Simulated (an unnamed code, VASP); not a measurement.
Sc2Al in VASP and in the unnamed code

```
CELL_PARAMETERS angstrom
4.89261 0.00000 0.00000
-2.44631 4.23713 0.00000
0.00000 0.00000 6.16142
ATOMIC_POSITIONS crystal
Sc 0.00000 0.00000 0.00000
Sc 0.00000 0.00000 0.50000
Sc 0.33333 0.66667 0.75000
Sc 0.66667 0.33333 0.25000
Al 0.33333 0.66667 0.25000
Al 0.66667 0.33333 0.75000
```

Alike in both runs: task single point; functional r2SCAN; k mesh 12 × 12 × 6; occupations gaussian, width 0.1 eV; no spin polarisation.

|  | VASP | unnamed code |
| --- | --- | --- |
| version | VASP 6.6.1 | unnamed code |
| potentials or method | VASP PAW PBE potentials, release 64 (Sc_sv, Al) | scalar-relativistic, plane waves, PAW |
| plane-wave cutoff (eV) | 520 | 600 |
| valence electrons in the cell | 50 | 50 |

The unnamed code gave:

* gap on the k mesh at the Fermi level (eV): none
* pressure (GPa): -0.1
* traceless stress, the component that is largest in VASP (GPa): 0.11

Q: Which values does VASP return?

A: gap on the k mesh at the Fermi level (eV): none; pressure (GPa): 0.1; traceless stress, the component that is largest in VASP (GPa): 0.09.

VASP's potentials were made for PBE, not for r2SCAN. A gap of «none» marks a metal or a gap that the smearing closes.

Run times:

|  | VASP | unnamed code |
| --- | --- | --- |
| wall time | not given | 65 s |
| run on | 1 core | 1 thread |
| processor | Intel Xeon Platinum 8259CL (Skylake/Cascade Lake) | Intel Xeon Platinum 8259CL (Skylake/Cascade Lake) |
| launch command | `mpirun -np 1 vasp_std > vasp.out` | `dft run input.yaml --threads 1 --pin off --max-ram 2560MiB --backend cpu --events-out ev --progress --plain --runs-dir out` |

Each run was timed once on a host shared with other jobs, which can slow it. A run may also have computed things that aren't shown. The unnamed code was a development build.
